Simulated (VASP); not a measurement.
Input of a VASP 6.6.1 run:

INCAR

```
ALGO     = Normal         # electronic algorithm
EDIFF    = 1E-7           # SCF threshold, eV
EDIFFG   = -0.08          # ionic threshold
ENCUT    = 500            # plane-wave cutoff, eV
GGA      = PE             # functional
GGA_COMPAT= F            
IBRION   = 2              # ionic algorithm
ISIF     = 3              # what is computed and relaxed
ISMEAR   = 0              # smearing method
LASPH    = T              # aspherical terms in the spheres
LCHARG   = F              # write CHGCAR
LREAL    = F              # projectors in reciprocal space
LWAVE    = F              # write WAVECAR
NELM     = 120            # most SCF steps
NELMIN   = 4            
NSW      = 36             # ionic steps
PREC     = Accurate       # precision mode
SIGMA    = 0.15           # smearing width, eV
```

The input KPOINTS:

```
k-points
0
Gamma
  2 2 1
```

File POSCAR:

```
Rb4BaSe3
1.0
    6.0728721400      0.0000000000      0.0000000000
   -3.0364360700      5.2592615400      0.0000000000
    0.0000000000      0.0000000000     10.9205634600
Rb Ba Se
4 1 3
Direct
    0.3333333300      0.6666666700      0.7297434300
    0.6666666700      0.3333333300      0.7297434300
    0.6666666700      0.3333333300      0.2702565700
    0.3333333300      0.6666666700      0.2702565700
    0.0000000000      0.0000000000      0.5000000000
    0.3333333300      0.6666666700      0.0000000000
    0.6666666700      0.3333333300      0.0000000000
    0.0000000000      0.0000000000      0.0000000000
```

Potentials or basis: VASP PAW PBE potentials, release 64 (Rb_sv, Ba_sv, Se).

Command:

```console
$ cat potpaw_PBE.64/Rb_sv/POTCAR potpaw_PBE.64/Ba_sv/POTCAR potpaw_PBE.64/Se/POTCAR > POTCAR
$ mpirun -np 1 vasp_std > vasp.out
```

Question: Predict the relaxed volume.

Answer: 55.80 Å³/atom.

Question: What does it give for the band gap on the k mesh?

Answer: Zero (bands 32 and 33 overlap by 0.25 eV).

Question: What does it give for the relaxed cell?

Answer: a = 6.609 Å, b = 6.609 Å, c = 11.801 Å, α = 90.00°, β = 90.00°, γ = 120.00°.

Question: Predict the space group after relaxing (to 0.1 Å).

Answer: P6/mmm (No. 191).

Final structure:
```
Rb Ba Se
1.0
     6.60918    0.00000    0.00000
    -3.30459    5.72372    0.00000
     0.00000    0.00000   11.80057
Rb Ba Se
4 1 3
Cartesian
  0.0000 3.8158 8.7232
  3.3046 1.9079 8.7232
  3.3046 1.9079 3.0774
  0.0000 3.8158 3.0774
  0.0000 0.0000 5.9003
  0.0000 3.8158 0.0000
  3.3046 1.9079 0.0000
  0.0000 0.0000 0.0000
```

Caveat: the k points lie up to 0.55 Å⁻¹ apart in the final cell; the volume moved by over 15 % at a fixed basis, so the end points are rough; semilocal functionals underestimate gaps, and a narrow one can read as zero; spin-orbit coupling is left out, which moves the levels of the heavy elements.

Run time: the PBE cell relaxation behind this (8 atoms in its input) took 8.4 min of wall time on one MPI rank of Intel Xeon 8481C. The host was shared with other jobs.
